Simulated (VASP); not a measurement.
# AlCo (CsCl type) (Pm-3m) in VASP: further runs

Runs on AlCo (CsCl type). Level: PBE. Tasks: single point.

Everything below comes from runs of VASP 6.6.1. Logs are shortened: lines on timing, memory, paths and dates and some standing lists are left out, and cuts for length are marked.

### 1 The cell of the first run

It takes space group Pm-3m (No. 221, cubic). Conventional cell: a = 2.853 Å, b = 2.853 Å, c = 2.853 Å, α = 90.00°, β = 90.00°, γ = 90.00°. Co (site symmetry m-3m) has 8 Al at 2.47 Å and 6 Co at 2.85 Å within 3.3 Å. Al (site symmetry m-3m) has 8 Co at 2.47 Å and 6 Al at 2.85 Å within 3.3 Å.

### 2 Single point, PBE

File INCAR:

```
SYSTEM = AlCo
PREC = Accurate ; ENCUT = 520
EDIFF = 1E-6 ; ISMEAR = -1
SIGMA = 0.1 ; LREAL = .False.
LASPH = .True. ; NELM = 60
ALGO = Normal ; ISIF = 2
LWAVE = .False. ; LCHARG = .True.
GGA = PE ; LELF = .True.
LVHAR = .True. ; NBANDS = 20
```

File KPOINTS:

```
regular mesh
0
Gamma
  13 9 9
  0 0 0
```

File POSCAR:

```
AlCo
1.0
    0.0000000000      0.0000000000      2.8528193273
    2.8528193273     -2.8528193273      0.0000000000
    2.8528193273      2.8528193273      0.0000000000
Co Al
2 2
Direct
    0.0000000000      0.0000000000      0.0000000000
    0.0000000000      0.5000000000      0.5000000000
    0.5000000000      0.5000000000      0.0000000000
    0.5000000000      0.0000000000      0.5000000000
```

Potentials or basis: VASP PAW PBE potentials, release 64 (Co, Al).

Run with:

```console
$ cat potpaw_PBE.64/Co/POTCAR potpaw_PBE.64/Al/POTCAR > POTCAR
$ mpirun -np 1 vasp_std > vasp.out
```

OUTCAR:

```text
SYSTEM = AlCo
   PREC = Accurate
   ENCUT = 520
   EDIFF = 1E-6
   ISMEAR = -1
   LREAL = .False.
   LASPH = .True.
   NELM = 60
   ISIF = 2
   GGA = PE

 ion  position               nearest neighbor table
   1  0.000  0.000  0.000-   3 2.47   4 2.47   4 2.47   3 2.47   3 2.47   4 2.47   4 2.47   3 2.47
                             2 2.85   2 2.85   2 2.85   2 2.85
   2  0.000  0.500  0.500-   3 2.47   4 2.47   3 2.47   4 2.47   3 2.47   4 2.47   3 2.47   4 2.47
                             1 2.85   1 2.85   1 2.85   1 2.85
   3  0.500  0.500  0.000-   1 2.47   2 2.47   2 2.47   1 2.47   1 2.47   2 2.47   2 2.47   1 2.47
                             4 2.85   4 2.85   4 2.85   4 2.85
   4  0.500  0.000  0.500-   1 2.47   2 2.47   1 2.47   2 2.47   1 2.47   2 2.47   1 2.47   2 2.47
                             3 2.85   3 2.85   3 2.85   3 2.85

  LATTYP: Found a simple tetragonal cell.
 ALAT       =     4.0344957837
 C/A-ratio  =     0.7071067812

  Lattice vectors:

 A1 = (   2.8528193273,  -2.8528193273,   0.0000000000)
 A2 = (   2.8528193273,   2.8528193273,   0.0000000000)
 A3 = (   0.0000000000,   0.0000000000,   2.8528193273)

Analysis of symmetry for initial positions (statically):
=====================================================================
 Subroutine PRICEL returns following result:

  LATTYP: Found a simple cubic cell.
 ALAT       =     2.8528193273

  Lattice vectors:

 A1 = (   0.0000000000,   0.0000000000,   2.8528193273)
 A2 = (   0.0000000000,  -2.8528193273,   0.0000000000)
 A3 = (   2.8528193273,   0.0000000000,   0.0000000000)

   2 primitive cells build up your supercell.

 Routine SETGRP: Setting up the symmetry group for a
 simple tetragonal supercell.

 Subroutine GETGRP returns: Found 16 space group operations
 (whereof 16 operations were pure point group operations)
 out of a pool of 16 trial point group operations.

The static configuration has the point symmetry D_4h.

Analysis of symmetry for dynamics (positions and initial velocities):
=====================================================================
 Subroutine PRICEL returns following result:

  LATTYP: Found a simple cubic cell.
 ALAT       =     2.8528193273

  Lattice vectors:

 A1 = (   0.0000000000,   0.0000000000,   2.8528193273)
 A2 = (   0.0000000000,  -2.8528193273,   0.0000000000)
 A3 = (   2.8528193273,   0.0000000000,   0.0000000000)

   2 primitive cells build up your supercell.

 Routine SETGRP: Setting up the symmetry group for a
 simple tetragonal supercell.

 Subroutine GETGRP returns: Found 16 space group operations
 (whereof 16 operations were pure point group operations)
 out of a pool of 16 trial point group operations.

The dynamic configuration has the point symmetry D_4h.

 Subroutine INISYM returns: Found 16 space group operations
 (whereof 16 operations are pure point group operations),
 and found     2 'primitive' translations

----------------------------------------------------------------------------------------

                                     Primitive cell

  volume of cell :      23.2179

  direct lattice vectors                    reciprocal lattice vectors
     0.000000000  0.000000000  2.852819327     0.000000000  0.000000000  0.350530435
     0.000000000 -2.852819327  0.000000000     0.000000000 -0.350530435  0.000000000
     2.852819327  0.000000000  0.000000000     0.350530435  0.000000000  0.000000000

  length of vectors
     2.852819327  2.852819327  2.852819327     0.350530435  0.350530435  0.350530435

  position of ions in fractional coordinates (direct lattice)
     0.000000000  0.000000000  0.000000000
     0.500000000  0.500000000  0.500000000

  ion indices of the primitive-cell ions
   primitive index   ion index
                 1           1
                 2           3

----------------------------------------------------------------------------------------

 KPOINTS: regular mesh

Automatic generation of k-mesh.
 Grid dimensions read from file:
 generate k-points for:   13    9    9

 Generating k-lattice:

  Cartesian coordinates                     Fractional coordinates (reciprocal lattice)
     0.000000000  0.000000000  0.026963880     0.076923077  0.000000000  0.000000000
     0.019473913 -0.019473913  0.000000000     0.000000000  0.111111111  0.000000000
     0.019473913  0.019473913  0.000000000     0.000000000  0.000000000  0.111111111

  Length of vectors
     0.026963880  0.027540272  0.027540272

  Shift w.r.t. Gamma in fractional coordinates (k-lattice)
     0.000000000  0.000000000  0.000000000

 Subroutine IBZKPT returns following result:
 ===========================================

 Found    105 irreducible k-points:

 Following reciprocal coordinates:
            Coordinates               Weight
  0.000000  0.000000  0.000000      1.000000
  0.076923  0.000000  0.000000      2.000000
  0.153846  0.000000  0.000000      2.000000
  0.230769  0.000000  0.000000      2.000000
  0.307692  0.000000  0.000000      2.000000
  0.384615  0.000000  0.000000      2.000000
[... 16 lines left out ...]
  0.076923  0.333333  0.000000      8.000000
  0.153846  0.333333  0.000000      8.000000
 [... further k-points ...]
   k-points           NKPTS =    105   k-points in BZ     NKDIM =    105   number of bands    NBANDS=     20
   number of dos      NEDOS =    301   number of ions     NIONS =      4
   total plane-waves  NPLWV =  21600
   dimension x,y,z NGX =    24 NGY =   30 NGZ =   30
   dimension x,y,z NGXF=    48 NGYF=   60 NGZF=   60
   ions per type =               2   2
   NGX,Y,Z   is equivalent  to a cutoff of  13.99, 12.36, 12.36 a.u.
   NGXF,Y,Z  is equivalent  to a cutoff of  27.97, 24.72, 24.72 a.u.
 SYSTEM =  AlCo
   PREC   = accura    normal or accurate (medium, high low for compatibility)
   ISTART =      0    job   : 0-new  1-cont  2-samecut
   ICHARG =      2    charge: 1-file 2-atom 10-const
   ISPIN  =      1    spin polarized calculation?
   LNONCOLLINEAR =      F non collinear calculations
   LSORBIT =      F    spin-orbit coupling
   LASPH  =      T    aspherical Exc in radial PAW
   ENCUT  =  520.0 eV  38.22 Ry    6.18 a.u.   5.30  7.50  7.50*2*pi/ulx,y,z
   NELM   =     60;   NELMIN=  2; NELMDL= -5     # of ELM steps
   EDIFF  = 0.1E-05   stopping-criterion for ELM
   LREAL  =      F    real-space projection
   EDIFFG = 0.1E-04   stopping-criterion for IOM
   NSW    =      0    number of steps for IOM
   IBRION =     -1    ionic relax: 0-MD 1-quasi-New 2-CG
   NFREE  =      0    steps in history (QN), initial steepest desc. (CG)
   ISIF   =      2    stress and relaxation
   ISYM   =      2    0-nonsym 1-usesym 2-fastsym
   POTIM  = 0.5000    time-step for ionic-motion
   TEBEG  =    0.0;   TEEND  =   0.0 temperature during run
   PSTRESS=    0.0 pullay stress
   NELECT =      24.0000    total number of electrons
   NUPDOWN=      -1.0000    fix difference up-down
   EMIN   =  10.00;   EMAX   =-10.00  energy-range for DOS
   EFERMI =   0.00;   METHOD = LEGACY
   ISMEAR =    -1;   SIGMA  =   0.10  broadening in eV -4-tet -1-fermi 0-gaus
   EFERMI_NEDOS =   21; number of points for ismear=-14 and -15
   IALGO  =     38    algorithm
   IMIX   =      4    mixing-type and parameters
     AMIX     =   0.40;   BMIX     =  1.00
     AMIX_MAG =   1.60;   BMIX_MAG =  1.00
  volume/ion in A,a.u.               =      11.61        78.34
  Fermi-wavevector in a.u.,A,eV,Ry     =   1.313795  2.482713 23.484440  1.726058
  Thomas-Fermi vector in A             =   2.444093
   LORBIT       =      0    0 simple, 1 ext, 2 COOP (PROOUT), +10 PAW based schemes
   GGA     = PE    functional components
   LHFCALC =     F    Hartree Fock is set to
   AEXX    =    0.0000 exact exchange contribution
   IVDW    =     0    specifies the selected vdW correction
   LEPSILON=     F    determine dielectric tensor
   LRPA    =     F    only Hartree local field effects (RPA)
 non-spin polarized calculation
  energy-cutoff  :      520.00
  volume of cell :       46.44
 maximum number of plane-waves:      1275
 NGX is ok and might be reduce to    24
   NGX = 11   NGY = 15   NGZ = 15

 number of electron      23.9999995 magnetization

 Free energy of the ion-electron system (eV)
  ---------------------------------------------------
  ext. energy  EPLUGINS =         0.00000000
  ---------------------------------------------------
  free energy    TOTEN  =       -24.00633579 eV

  energy without entropy =      -23.94802899  energy(sigma->0) =      -23.97718239

 E-fermi :  10.4851     XC(G=0): -12.2507

 val. band max:       10.4824307770   @ k =   0.0769   0.1111   0.1111
 cond. band min:      10.5081480309   @ k =   0.4615   0.4444   0.3333
 fundamental gap:      0.0257172539
 Fermi energy:        10.4851014601

 k-point     1 :       0.0000    0.0000    0.0000
  band No.  band energies     occupation
      1      -0.5193      2.00000
      2       5.2957      2.00000
      3       7.4917      2.00000
      4       7.5885      2.00000
      5       7.5895      2.00000
      6       7.8631      2.00000
[... 12 lines left out ...]
     19      19.2568      0.00000
     20      19.2570      0.00000

 k-point     2 :       0.0769    0.0000    0.0000
  band No.  band energies     occupation
      1      -0.4074      2.00000
      2       5.3581      2.00000
      3       7.5779      2.00000
      4       7.6090      2.00000
      5       7.6195      2.00000
      6       7.6951      2.00000
[... 12 lines left out ...]
     19      19.2429      0.00000
     20      20.2066      0.00000

 k-point     3 :       0.1538    0.0000    0.0000
  band No.  band energies     occupation
      1      -0.0738      2.00000
      2       5.5372      2.00000
      3       7.3869      2.00000
      4       7.3869      2.00000
      5       7.5049      2.00000
      6       7.7068      2.00000
[... 12 lines left out ...]
     19      19.2016      0.00000
     20      20.7391      0.00000

 k-point     4 :       0.2308    0.0000    0.0000
  band No.  band energies     occupation
      1       0.4746      2.00000
      2       5.8074      2.00000
      3       7.0952      2.00000
      4       7.0952      2.00000
      5       7.2471      2.00000
      6       7.8338      2.00000
[... 12 lines left out ...]
     19      19.1366      0.00000
     20      19.1553      0.00000

 k-point     5 :       0.3077    0.0000    0.0000
  band No.  band energies     occupation
      1       1.2259      2.00000
      2       6.1218      2.00000
      3       6.6305      2.00000
      4       6.8623      2.00000
      5       6.8623      2.00000
      6       7.9740      2.00000
[... 12 lines left out ...]
     19      18.3749      0.00000
     20      18.6672      0.00000

 k-point     6 :       0.3846    0.0000    0.0000
  band No.  band energies     occupation
      1       2.1608      2.00000
      2       5.6326      2.00000
      3       6.4095      2.00000
      4       6.7020      2.00000
      5       6.7020      2.00000
      6       8.0950      2.00000
[... 12 lines left out ...]
     19      16.9574      0.00000
     20      18.9833      0.00000

 k-point     7 :       0.4615    0.0000    0.0000
  band No.  band energies     occupation
      1       3.2464      2.00000
      2       4.4490      2.00000
      3       6.5855      2.00000
      4       6.6205      2.00000
      5       6.6205      2.00000
      6       8.1654      2.00000
[... 12 lines left out ...]
     19      15.9891      0.00000
     20      18.9371      0.00000
[... 277 lines left out ...]
 k-point    20 :       0.3846    0.2222    0.0000
  band No.  band energies     occupation
      1       2.5675      2.00000
      2       5.8202      2.00000
      3       5.9246      2.00000
      4       6.9181      2.00000
      5       6.9205      2.00000
      6       8.1442      2.00000
[... 12 lines left out ...]
     19      17.2331      0.00000
     20      18.3070      0.00000

 k-point    21 :       0.4615    0.2222    0.0000
  band No.  band energies     occupation
      1       3.6088      2.00000
      2       4.8116      2.00000
      3       6.1326      2.00000
      4       6.7642      2.00000
      5       6.8456      2.00000
      6       8.2674      2.00000
[... 12 lines left out ...]
     19      17.6999      0.00000
     20      18.2544      0.00000

 k-point    22 :       0.0000    0.3333    0.0000
  band No.  band energies     occupation
      1       0.5151      2.00000
      2       3.3279      2.00000
      3       6.9368      2.00000
      4       7.6106      2.00000
      5       7.6911      2.00000
      6       7.7334      2.00000
[... 12 lines left out ...]
     19      20.3729      0.00000
     20      21.2059      0.00000

 k-point    23 :       0.0769    0.3333    0.0000
  band No.  band energies     occupation
      1       0.6227      2.00000
      2       3.4162      2.00000
      3       7.0016      2.00000
      4       7.6375      2.00000
      5       7.6898      2.00000
      6       7.7125      2.00000
[... 12 lines left out ...]
     19      19.8292      0.00000
     20      21.5016      0.00000

 k-point    24 :       0.1538    0.3333    0.0000
  band No.  band energies     occupation
      1       0.9429      2.00000
      2       3.6748      2.00000
      3       7.1671      2.00000
      4       7.5750      2.00000
      5       7.7136      2.00000
      6       7.7358      2.00000
[... 12 lines left out ...]
     19      17.9851      0.00000
     20      22.7784      0.00000

 [... further k-points ...]

------------------------ aborting loop because EDIFF is reached ----------------------------------------

  FORCE on cell =-STRESS in cart. coord.  units (eV):
  Direction    XX          YY          ZZ          XY          YZ          ZX
  --------------------------------------------------------------------------------------
  -------------------------------------------------------------------------------------
  Total       -0.0104779     -0.0104779      0.0067136      0.0000000     -0.0000000      0.0000000
  in kB       -0.3615204     -0.3615204      0.2316397      0.0000000     -0.0000000      0.0000000
  external PRESSURE =      -0.1638004 kB  Pullay stress =       0.0000000 kB

 VOLUME and BASIS-vectors are now :
 -----------------------------------------------------------------------------
  energy-cutoff  :      520.00
  volume of cell :       46.44
      direct lattice vectors                 reciprocal lattice vectors
     0.000000000  0.000000000  2.852819327     0.000000000  0.000000000  0.350530435
     2.852819327 -2.852819327  0.000000000     0.175265218 -0.175265218  0.000000000
     2.852819327  2.852819327  0.000000000     0.175265218  0.175265218  0.000000000

 POSITION                                       TOTAL-FORCE (eV/Angst)
 -----------------------------------------------------------------------------------
      0.00000      0.00000      0.00000         0.000000     -0.000000     -0.000000
      2.85282      0.00000      0.00000         0.000000      0.000000     -0.000000
      1.42641     -1.42641      1.42641        -0.000000     -0.000000      0.000000
      1.42641      1.42641      1.42641         0.000000      0.000000      0.000000
 -----------------------------------------------------------------------------------
    total drift:                                0.000000      0.000000     -0.000000

  FREE ENERGIE OF THE ION-ELECTRON SYSTEM (eV)
  ---------------------------------------------------
  free  energy   TOTEN  =       -24.0063357922 eV

  energy  without entropy=      -23.9480289924  energy(sigma->0) =      -23.97718239
```

It took 74 s on 1 thread of AMD EPYC 9R14 (Zen 4), shared host; peak memory 0.19 GiB.

What came out:

```yaml
Free_energy: -24.0063 eV
Pressure: 0.0 GPa
Band_gap_on_the_k_mesh: zero (bands 12 and 13 overlap by 1.01 eV)
```

Caveat: the run has no spin polarisation. Spin polarisation is off, so any magnetic state and its effect on volume and gap are missing.

### 3 Single point, PBE

File INCAR:

```
PREC = Accurate ; ENCUT = 520
EDIFF = 1E-7 ; ISMEAR = -1
SIGMA = 0.1 ; LREAL = F
LASPH = T ; NELM = 100
ALGO = Normal ; ISIF = 2
LWAVE = F ; LCHARG = T
GGA = PE ; LELF = T
LVHAR = T ; NBANDS = 20
```

File KPOINTS:

```
Automatic mesh
0
Gamma
  13 9 9
```

POSCAR is that of step 2.

Potentials or basis: VASP PAW PBE potentials, release 64 (Co, Al).

Run with:

```console
$ cat potpaw_PBE.64/Co/POTCAR potpaw_PBE.64/Al/POTCAR > POTCAR
$ mpirun -np 1 vasp_std > vasp.out
```

Run time: 81 s. Hardware: 1 thread of AMD EPYC 9R14 (Zen 4), shared host; peak memory 0.19 GiB.

The run converged. Its results:

| Item | Value |
| --- | --- |
| Free energy | -24.0063 eV |
| Pressure | -0.1 GPa |
| Band gap on the k mesh | zero (bands 12 and 13 overlap by 1.01 eV) |

Levels at points of the mesh, in eV from the Fermi level:
```
           k point  band 9  band 10  band 11  band 12  band 13  band 14  band 15  band 16
(0.00, 0.00, 0.00)   -1.45    -0.79    -0.79    -0.79    -0.19     2.46     3.48     6.00
```

Caveat: the run has no spin polarisation.
